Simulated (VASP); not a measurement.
# Zr2TeSe (Pmmm) in VASP: relaxation of cell and atoms with PBE

Aim: the relaxation of cell and atoms of Zr2TeSe with PBE.

Program: VASP 6.6.1. These are calculated values, not measurements. Logs are shortened: lines on timing, memory, paths and dates and some standing lists are left out, and cuts for length are marked.

## 1. The cell of the first run

It takes space group Pmmm (No. 47, orthorhombic). The conventional cell has a = 4.000 Å, b = 4.130 Å, c = 7.097 Å, α = 90.00°, β = 90.00°, γ = 90.00°. Zr (site symmetry mm2) has 2 Se at 2.60 Å and 2 Te at 2.80 Å and 1 Zr at 3.32 Å within 3.4 Å. Within 3.7 Å of Te (site symmetry mmm) lie 4 Zr at 2.80 Å. Se (site symmetry mmm) has 4 Zr at 2.60 Å within 3.4 Å.

The cell was generated, and may not be a known phase.

## 2. Relaxation of cell and atoms, PBE

Contents of INCAR:

```
ALGO = Normal
EDIFF = 1E-7
EDIFFG = -0.01
ENCUT = 500
GGA = PE
GGA_COMPAT = False
IBRION = 2
ISIF = 3
ISMEAR = 0
LASPH = True
LCHARG = False
LREAL = False
LWAVE = False
NELM = 120
NELMIN = 4
NSW = 100
PREC = Accurate
SIGMA = 0.1
```

Contents of KPOINTS:

```
k-points
0
Gamma
  12 12 8
```

Contents of POSCAR:

```
Zr2TeSe
1.0
    4.0003981102      0.0000000000      0.0000000000
    0.0000000000      4.1298188874      0.0000000000
    0.0000000000      0.0000000000      7.0966254489
Zr Te Se
2 1 1
Direct
    0.5000000000      0.0000000000      0.7661946201
    0.5000000000      0.0000000000      0.2338053799
    0.5000000000      0.5000000000      0.5000000000
    0.0000000000      0.0000000000      0.0000000000
```

Potentials or basis: VASP PAW PBE potentials, release 64 (Zr_sv, Te, Se).

On the command line:

```
cat potpaw_PBE.64/Zr_sv/POTCAR potpaw_PBE.64/Te/POTCAR potpaw_PBE.64/Se/POTCAR > POTCAR
mpirun -np 1 vasp_std > vasp.out
```

OUTCAR:

```text
EDIFF = 1E-7
   EDIFFG = -0.01
   ENCUT = 500
   GGA = PE
   IBRION = 2
   ISIF = 3
   ISMEAR = 0
   LASPH = True
   LREAL = False
   NELM = 120
   NELMIN = 4
   NSW = 100
   PREC = Accurate

 ion  position               nearest neighbor table
   1  0.500  0.000  0.766-   4 2.60   4 2.60   3 2.80   3 2.80   2 3.32   2 3.78
   2  0.500  0.000  0.234-   4 2.60   4 2.60   3 2.80   3 2.80   1 3.32   1 3.78
   3  0.500  0.500  0.500-   1 2.80   2 2.80   1 2.80   2 2.80
   4  0.000  0.000  0.000-   1 2.60   2 2.60   1 2.60   2 2.60

  LATTYP: Found a simple orthorhombic cell.
 ALAT       =     4.0003981102
 B/A-ratio  =     1.0323519744
 C/A-ratio  =     1.7739798024

  Lattice vectors:

 A1 = (   4.0003981102,   0.0000000000,   0.0000000000)
 A2 = (   0.0000000000,   4.1298188874,   0.0000000000)
 A3 = (   0.0000000000,   0.0000000000,   7.0966254489)

Analysis of symmetry for initial positions (statically):
=====================================================================
 Subroutine PRICEL returns:
 Original cell was already a primitive cell.

 Routine SETGRP: Setting up the symmetry group for a
 simple orthorhombic supercell.

 Subroutine GETGRP returns: Found  8 space group operations
 (whereof  8 operations were pure point group operations)
 out of a pool of  8 trial point group operations.

The static configuration has the point symmetry D_2h.

Analysis of symmetry for dynamics (positions and initial velocities):
=====================================================================
 Subroutine PRICEL returns:
 Original cell was already a primitive cell.

 Routine SETGRP: Setting up the symmetry group for a
 simple orthorhombic supercell.

 Subroutine GETGRP returns: Found  8 space group operations
 (whereof  8 operations were pure point group operations)
 out of a pool of  8 trial point group operations.

The dynamic configuration has the point symmetry D_2h.

 Subroutine INISYM returns: Found  8 space group operations
 (whereof  8 operations are pure point group operations),
 and found     1 'primitive' translations

----------------------------------------------------------------------------------------

                                     Primitive cell

  volume of cell :     117.2428

  direct lattice vectors                    reciprocal lattice vectors
     4.000398110  0.000000000  0.000000000     0.249975121  0.000000000  0.000000000
     0.000000000  4.129818887  0.000000000     0.000000000  0.242141369  0.000000000
     0.000000000  0.000000000  7.096625449     0.000000000  0.000000000  0.140912044

  length of vectors
     4.000398110  4.129818887  7.096625449     0.249975121  0.242141369  0.140912044

  position of ions in fractional coordinates (direct lattice)
     0.500000000  0.000000000  0.766194620
     0.500000000  0.000000000  0.233805380
     0.500000000  0.500000000  0.500000000
     0.000000000  0.000000000  0.000000000

  ion indices of the primitive-cell ions
   primitive index   ion index
                 1           1
                 2           2
                 3           3
                 4           4

----------------------------------------------------------------------------------------

 KPOINTS: k-points

Automatic generation of k-mesh.
 Grid dimensions read from file:
 generate k-points for:   12   12    8

 Generating k-lattice:

  Cartesian coordinates                     Fractional coordinates (reciprocal lattice)
     0.020831260  0.000000000  0.000000000     0.083333333  0.000000000  0.000000000
     0.000000000  0.020178447  0.000000000     0.000000000  0.083333333  0.000000000
     0.000000000  0.000000000  0.017614006     0.000000000  0.000000000  0.125000000

  Length of vectors
     0.020831260  0.020178447  0.017614006

  Shift w.r.t. Gamma in fractional coordinates (k-lattice)
     0.000000000  0.000000000  0.000000000

 Subroutine IBZKPT returns following result:
 ===========================================

 Found    245 irreducible k-points:

 Following reciprocal coordinates:
            Coordinates               Weight
  0.000000  0.000000  0.000000      1.000000
  0.083333  0.000000  0.000000      2.000000
  0.166667  0.000000  0.000000      2.000000
  0.250000  0.000000  0.000000      2.000000
  0.333333  0.000000  0.000000      2.000000
  0.416667  0.000000  0.000000      2.000000
[... 16 lines left out ...]
  0.083333  0.250000  0.000000      4.000000
  0.166667  0.250000  0.000000      4.000000
 [... further k-points ...]
   k-points           NKPTS =    245   k-points in BZ     NKDIM =    245   number of bands    NBANDS=     22
   number of dos      NEDOS =    301   number of ions     NIONS =      4
   total plane-waves  NPLWV =  48600
   dimension x,y,z NGX =    30 NGY =   30 NGZ =   54
   dimension x,y,z NGXF=    60 NGYF=   60 NGZF=  108
   ions per type =               2   1   1
   NGX,Y,Z   is equivalent  to a cutoff of  12.47, 12.08, 12.65 a.u.
   NGXF,Y,Z  is equivalent  to a cutoff of  24.93, 24.15, 25.30 a.u.
 SYSTEM =  unknown system
   PREC   = accura    normal or accurate (medium, high low for compatibility)
   ISTART =      0    job   : 0-new  1-cont  2-samecut
   ICHARG =      2    charge: 1-file 2-atom 10-const
   ISPIN  =      1    spin polarized calculation?
   LNONCOLLINEAR =      F non collinear calculations
   LSORBIT =      F    spin-orbit coupling
   LASPH  =      T    aspherical Exc in radial PAW
   ENCUT  =  500.0 eV  36.75 Ry    6.06 a.u.   7.29  7.53 12.94*2*pi/ulx,y,z
   NELM   =    120;   NELMIN=  4; NELMDL= -5     # of ELM steps
   EDIFF  = 0.1E-06   stopping-criterion for ELM
   LREAL  =      F    real-space projection
   EDIFFG = -.1E-01   stopping-criterion for IOM
   NSW    =    100    number of steps for IOM
   IBRION =      2    ionic relax: 0-MD 1-quasi-New 2-CG
   NFREE  =      1    steps in history (QN), initial steepest desc. (CG)
   ISIF   =      3    stress and relaxation
   ISYM   =      2    0-nonsym 1-usesym 2-fastsym
   POTIM  = 0.5000    time-step for ionic-motion
   TEBEG  =    0.0;   TEEND  =   0.0 temperature during run
   PSTRESS=    0.0 pullay stress
   NELECT =      36.0000    total number of electrons
   NUPDOWN=      -1.0000    fix difference up-down
   EMIN   =  10.00;   EMAX   =-10.00  energy-range for DOS
   EFERMI =   0.00;   METHOD = LEGACY
   ISMEAR =     0;   SIGMA  =   0.10  broadening in eV -4-tet -1-fermi 0-gaus
   EFERMI_NEDOS =   21; number of points for ismear=-14 and -15
   IALGO  =     38    algorithm
   IMIX   =      4    mixing-type and parameters
     AMIX     =   0.40;   BMIX     =  1.00
     AMIX_MAG =   1.60;   BMIX_MAG =  1.00
  volume/ion in A,a.u.               =      29.31       197.80
  Fermi-wavevector in a.u.,A,eV,Ry     =   1.104452  2.087112 16.596589  1.219815
  Thomas-Fermi vector in A             =   2.240925
   LORBIT       =      0    0 simple, 1 ext, 2 COOP (PROOUT), +10 PAW based schemes
   GGA     = PE    functional components
   LHFCALC =     F    Hartree Fock is set to
   AEXX    =    0.0000 exact exchange contribution
   IVDW    =     0    specifies the selected vdW correction
   LEPSILON=     F    determine dielectric tensor
   LRPA    =     F    only Hartree local field effects (RPA)
 conjugate gradient relaxation of ions
 non-spin polarized calculation
 Gauss-broadening in eV      SIGMA  =   0.10
  energy-cutoff  :      500.00
  volume of cell :      117.24
 maximum number of plane-waves:      3007
 NGX is ok and might be reduce to    30

--------------------------------------- Ionic step        1  -------------------------------------------

 number of electron      36.0000000 magnetization

 Free energy of the ion-electron system (eV)
  ---------------------------------------------------
  ext. energy  EPLUGINS =         0.00000000
  ---------------------------------------------------
  free energy    TOTEN  =       -25.73096586 eV

  energy without entropy =      -25.71763495  energy(sigma->0) =      -25.72430041

------------------------ aborting loop because EDIFF is reached ----------------------------------------

  FORCE on cell =-STRESS in cart. coord.  units (eV):
  Direction    XX          YY          ZZ          XY          YZ          ZX
  --------------------------------------------------------------------------------------
  -------------------------------------------------------------------------------------
  Total       -0.0180180     -0.1288166      0.2235617     -0.0000000      0.0000000      0.0000000
  in kB       -0.2462244     -1.7603389      3.0550750     -0.0000000      0.0000000      0.0000000
  external PRESSURE =       0.3495039 kB  Pullay stress =       0.0000000 kB

 VOLUME and BASIS-vectors are now :
 -----------------------------------------------------------------------------
  energy-cutoff  :      500.00
  volume of cell :      117.24
      direct lattice vectors                 reciprocal lattice vectors
     4.000398110  0.000000000  0.000000000     0.249975121  0.000000000  0.000000000
     0.000000000  4.129818887  0.000000000     0.000000000  0.242141369  0.000000000
     0.000000000  0.000000000  7.096625449     0.000000000  0.000000000  0.140912044
[... 229 lines left out ...]
 POSITION                                       TOTAL-FORCE (eV/Angst)
 -----------------------------------------------------------------------------------
      1.98815      0.00000      5.48020         0.000000     -0.000000      0.014796
      1.98815      0.00000      1.67539         0.000000      0.000000     -0.014796
      1.98815      2.04977      3.57780        -0.000000     -0.000000      0.000000
      0.00000      0.00000      0.00000         0.000000     -0.000000      0.000000
 -----------------------------------------------------------------------------------
    total drift:                                0.000000     -0.000000     -0.000000

  FREE ENERGIE OF THE ION-ELECTRON SYSTEM (eV)
  ---------------------------------------------------
  free  energy   TOTEN  =       -25.7325148075 eV

  energy  without entropy=      -25.7190626319  energy(sigma->0) =      -25.72578872

--------------------------------------- Ionic step        8  -------------------------------------------

 number of electron      36.0000000 magnetization

 Free energy of the ion-electron system (eV)
  ---------------------------------------------------
  ext. energy  EPLUGINS =         0.00000000
  ---------------------------------------------------
  free energy    TOTEN  =       -25.73251827 eV

  energy without entropy =      -25.71906004  energy(sigma->0) =      -25.72578915

 E-fermi :   6.3485     XC(G=0):  -9.4398

 val. band max:        6.3472855635   @ k =   0.1667   0.4167   0.2500
 cond. band min:       6.3498347822   @ k =   0.1667   0.5000   0.2500
 fundamental gap:      0.0025492187
 Fermi energy:         6.3485101023

 k-point     1 :       0.0000    0.0000    0.0000
  band No.  band energies     occupation
      1     -43.4043      2.00000
      2     -43.3865      2.00000
      3     -21.5993      2.00000
      4     -21.4892      2.00000
      5     -21.4846      2.00000
      6     -21.4514      2.00000
[... 14 lines left out ...]
     21       7.3726      0.00000
     22       7.3907      0.00000
[... 552 lines left out ...]
  band No.  band energies     occupation
      1     -43.4025      2.00000
      2     -43.3845      2.00000
      3     -21.5897      2.00000
      4     -21.5115      2.00000
      5     -21.5088      2.00000
      6     -21.4776      2.00000
[... 14 lines left out ...]
     21       7.1158      0.00000
     22       7.4930      0.00000

 [... further k-points ...]
[... 5 lines left out ...]
  --------------------------------------------------------------------------------------
  -------------------------------------------------------------------------------------
  Total        0.0235590     -0.0294549     -0.0046979      0.0000000      0.0000000      0.0000000
  in kB        0.3235756     -0.4045541     -0.0645241      0.0000000      0.0000000      0.0000000
  external PRESSURE =      -0.0485009 kB  Pullay stress =       0.0000000 kB

 VOLUME and BASIS-vectors are now :
 -----------------------------------------------------------------------------
  energy-cutoff  :      500.00
  volume of cell :      116.65
      direct lattice vectors                 reciprocal lattice vectors
     3.975468514  0.000000000  0.000000000     0.251542679  0.000000000  0.000000000
    -0.000000000  4.099562096  0.000000000     0.000000000  0.243928492  0.000000000
     0.000000000  0.000000000  7.157570763     0.000000000  0.000000000  0.139712206

 POSITION                                       TOTAL-FORCE (eV/Angst)
 -----------------------------------------------------------------------------------
      1.98773      0.00000      5.48198         0.000000     -0.000000      0.009362
      1.98773      0.00000      1.67559         0.000000      0.000000     -0.009362
      1.98773      2.04978      3.57879        -0.000000      0.000000      0.000000
      0.00000      0.00000      7.15757         0.000000      0.000000      0.000000
 -----------------------------------------------------------------------------------
    total drift:                                0.000000     -0.000000     -0.000000

  FREE ENERGIE OF THE ION-ELECTRON SYSTEM (eV)
  ---------------------------------------------------
  free  energy   TOTEN  =       -25.7325182722 eV

  energy  without entropy=      -25.7190600361  energy(sigma->0) =      -25.72578915

 reached required accuracy - stopping structural energy minimisation
```

Wall time 55 min (1 thread of Intel Xeon 6975P-C (Granite Rapids), shared host); peak memory 0.73 GiB.

What came out:

```
Free energy                           : -25.7325 eV
Relaxed volume                        : 29.16 Å³/atom
Relaxed cell                          : a = 3.975 Å, b = 4.100 Å, c = 7.158 Å, α = 90.00°, β = 90.00°, γ = 90.00°
Space group after relaxing (to 0.1 Å) : Pmmm (No. 47)
Energy gained by relaxing             : 0.4 meV/atom
Ionic steps                           : 8
Pressure after relaxing               : 0.0 GPa
Largest force after relaxing          : 0.009 eV/Å
Band gap on the k mesh                : zero (bands 18 and 19 overlap by 1.49 eV)
```

Forces on the atoms (eV/Å):
```
Zr   0.000  0.000  0.009
Zr   0.000  0.000 -0.009
Te   0.000  0.000  0.000
Se   0.000  0.000  0.000
```

The path:
```csv
step,energy change (eV),largest force (eV/Å),pressure (GPa),volume (Å³)
1,0.0000,0.0326,0.03,117.24
2,-0.0006,0.0084,-0.14,117.35
3,-0.0006,0.0237,-0.20,117.39
4,-0.0010,0.0262,-0.14,117.18
5,-0.0014,0.0320,0.02,116.70
6,-0.0015,0.0331,0.05,116.61
7,-0.0015,0.0148,0.01,116.64
8,-0.0016,0.0094,0.00,116.65
```

Final structure:
```
Zr Te Se
1.0
     3.97547    0.00000    0.00000
     0.00000    4.09956    0.00000
     0.00000    0.00000    7.15757
Zr Te Se
2 1 1
Cartesian
  1.9877 0.0000 5.4820
  1.9877 0.0000 1.6756
  1.9877 2.0498 3.5788
  0.0000 0.0000 7.1576
```

Levels at points of the mesh, in eV from the Fermi level:
```
           k point  band 14  band 15  band 16  band 17  band 18  band 19  band 20  band 21  band 22
(0.00, 0.00, 0.00)    -3.95    -2.62    -1.87    -1.58    -1.31     0.74     0.98     1.02     1.04
(0.50, 0.00, 0.00)    -4.37    -3.51    -3.02    -1.08     0.44     0.60     0.92     1.08     1.79
(0.00, 0.50, 0.00)    -4.67    -4.03    -1.77    -1.16     0.69     1.08     1.10     1.21     1.81
(0.50, 0.50, 0.00)    -3.92    -3.65    -3.16    -0.98    -0.84    -0.76     1.47     1.48     1.55
(0.00, 0.00, 0.50)    -3.63    -3.07    -1.92    -1.30    -1.07     0.96     1.10     1.11     1.30
(0.50, 0.00, 0.50)    -4.17    -3.38    -3.01    -0.72     0.00     0.23     0.26     1.16     1.75
(0.00, 0.50, 0.50)    -4.63    -4.06    -1.71    -1.05     0.30     0.47     1.02     1.51     1.52
(0.50, 0.50, 0.50)    -4.19    -4.07    -3.70    -0.70    -0.66     0.80     1.01     1.10     1.13
```

Caveat: spin-orbit coupling is left out, which moves the levels of the heavy elements.
